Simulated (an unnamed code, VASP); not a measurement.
ZnO in VASP and in the unnamed code

File POSCAR:

```
ZnO
1.0
    3.2493080000      0.0000000000      0.0000000000
   -1.6246540000      2.8139832727      0.0000000000
    0.0000000000      0.0000000000      5.2057090000
Zn O
2 2
Direct
    0.6666666667      0.3333333333      0.0000000000
    0.3333333333      0.6666666667      0.5000000000
    0.3333333333      0.6666666667      0.8790100000
    0.6666666667      0.3333333333      0.3790100000
```

The input INCAR.step1:

```
SYSTEM = ZnO
  PREC = Accurate
  ENCUT = 520
  EDIFF = 1E-5
  ISMEAR = -1
  SIGMA = 0.05
  LREAL = .FALSE.
  LASPH = .TRUE.
  NELM = 60
  ALGO = Normal
  ISIF = 2
  LWAVE = .TRUE.
  LCHARG = .FALSE.
  GGA = PE
  NBANDS = 26
```

File INCAR.step2:

```
SYSTEM = ZnO
  PREC = Accurate
  ENCUT = 520
  EDIFF = 1E-6
  ISMEAR = -1
  SIGMA = 0.05
  LREAL = .FALSE.
  LASPH = .TRUE.
  NELM = 60
  ALGO = Normal
  ISIF = 2
  LWAVE = .FALSE.
  LCHARG = .FALSE.
  GGA = PE
  LHFCALC = .TRUE.
  AEXX = 0.25
  PRECFOCK = Normal
  ISTART = 1
  NBANDS = 26
```

Contents of KPOINTS:

```
Automatic mesh
0
G
  5 5 3
  0 0 0
```

The input input.yaml:

```yaml
crystal:
  lattice:
    - [3.249308, 0.0, 0.0]
    - [-1.624654, 2.8139832727, 0.0]
    - [0.0, 0.0, 5.205709]
  atoms:
    - { symbol: Zn, position: [0.6666666667, 0.3333333333, 0.0] }
    - { symbol: Zn, position: [0.3333333333, 0.6666666667, 0.5] }
    - { symbol: O, position: [0.3333333333, 0.6666666667, 0.87901] }
    - { symbol: O, position: [0.6666666667, 0.3333333333, 0.37901] }
hamiltonian:
  xc: pbe0
  pseudopotentials: { kind: paw }
kpoints:
  mp_grid: { grid: [5, 5, 3] }
  band_path:
    path:
      - [[0.0, 0.0, 0.0], [0.5, 0.0, 0.0], [0.3333333333, 0.3333333333, 0.0], [0.0, 0.0, 0.0], [0.0, 0.0, 0.5], [0.5, 0.0, 0.5], [0.3333333333, 0.3333333333, 0.5], [0.0, 0.0, 0.5]]
      - [[0.5, 0.0, 0.5], [0.5, 0.0, 0.0]]
      - [[0.3333333333, 0.3333333333, 0.0], [0.3333333333, 0.3333333333, 0.5]]
    npoints: 4
scf:
  occupations: { method: fermi_dirac, width: 0.05 }
  n_extra_bands: 10
output:
  forces: true
  stress: true
  eigenvalues: true
  fatbands: false
  write_density: true
  write_potential: true
  elf: true
  volumetric_format: npy
```

Alike in both runs: functional PBE0; k mesh 5 × 5 × 3; occupations fermi-dirac, width 0.05 eV; no spin polarisation.

|  | VASP | unnamed code |
| --- | --- | --- |
| version | VASP 6.6.1 | unnamed code |
| potentials or method | VASP PAW PBE potentials, release 64 (Zn, O) | unnamed-code PAW |
| plane-wave cutoff (eV) | 520 | 420 |
| valence electrons in the cell | 36 | 36 |
| task | single point | band structure |

The unnamed code gave:

* gap on the k mesh at the Fermi level (eV): 3.22
* least direct gap on the mesh (eV): 3.22
* pressure (GPa): 0.3
* traceless stress, the component that is largest in VASP (GPa): 0.90
* rms of the force components (eV/Å): 0.045

Question: What did VASP give for the same quantities?

Answer: gap on the k mesh at the Fermi level (eV): 3.21; least direct gap on the mesh (eV): 3.21; pressure (GPa): 1.4; traceless stress, the component that is largest in VASP (GPa): 0.94; rms of the force components (eV/Å): 0.047.

Atom by atom the forces differ by 0.002 eV/Å (rms over components).

The k mesh is coarse, so the values compare programs but aren't converged.

Time and hardware:

|  | VASP | unnamed code |
| --- | --- | --- |
| wall time | not given | 7.3 min |
| run on | 1 core | 2 threads |
| processor | Intel Xeon 8259CL | Intel Xeon at 2.5 GHz (Skylake/Cascade Lake) |
| launch command | `mpirun -np 1 vasp_std > vasp.out` | `dft run input.yaml --threads 2 --pin off --max-ram 5632MiB --backend cpu --events-out ev --progress --plain --runs-dir out` |

Each time is that of a single run on a host shared with other jobs, which can slow it. A run may also have computed things that aren't shown. The unnamed code was a development build. These times show the scale of the cost.
